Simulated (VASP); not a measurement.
A run of VASP 6.6.1 is set up as follows.

The input INCAR:

```
SYSTEM = TaRu2
ALGO = Fast ; EDIFF = 1E-6
ENCUT = 520 ; GGA = PE
ISIF = 2 ; ISMEAR = 0
LASPH = .True. ; LCHARG = .False.
LREAL = .False. ; LWAVE = .False.
NBANDS = 48 ; NELM = 80
PREC = Accurate ; SIGMA = 0.1
```

KPOINTS

```
k-points
0
Gamma
  6 6 4
  0 0 0
```

Contents of POSCAR:

```
TaRu2
1.0
    4.8925147991      0.0000000000      0.0000000000
   -2.4462573995      4.2370421044      0.0000000000
    0.0000000000      0.0000000000      4.4041675023
Ta Ru
2 4
Direct
    0.3333333333      0.6666666667      0.0000000000
    0.6666666667      0.3333333333      0.0000000000
    0.0000000000      0.0000000000      0.0000000000
    0.6759477136      0.6759477136      0.5000000000
    0.3240522864      0.0000000000      0.5000000000
    0.0000000000      0.3240522864      0.5000000000
```

Potentials or basis: VASP PAW PBE potentials, release 64 (Ta_pv, Ru_pv).

Run with:

```bash
$ cat potpaw_PBE.64/Ta_pv/POTCAR potpaw_PBE.64/Ru_pv/POTCAR > POTCAR
$ mpirun -np 1 vasp_std > vasp.out
```

**Question.** Estimate the largest force.

**Answer.** 0.008 eV/Å.

**Question.** Predict the pressure.

**Answer.** 0.1 GPa.

Stress tensor (GPa, compression positive):
```
0.05 0.00 0.00
0.00 0.05 0.00
0.00 0.00 0.31
```

Run time: the PBE single point behind this (6 atoms in its input) took 2.8 min (wall time) on one MPI rank of virtual AMD Turin. The host was shared with other jobs.
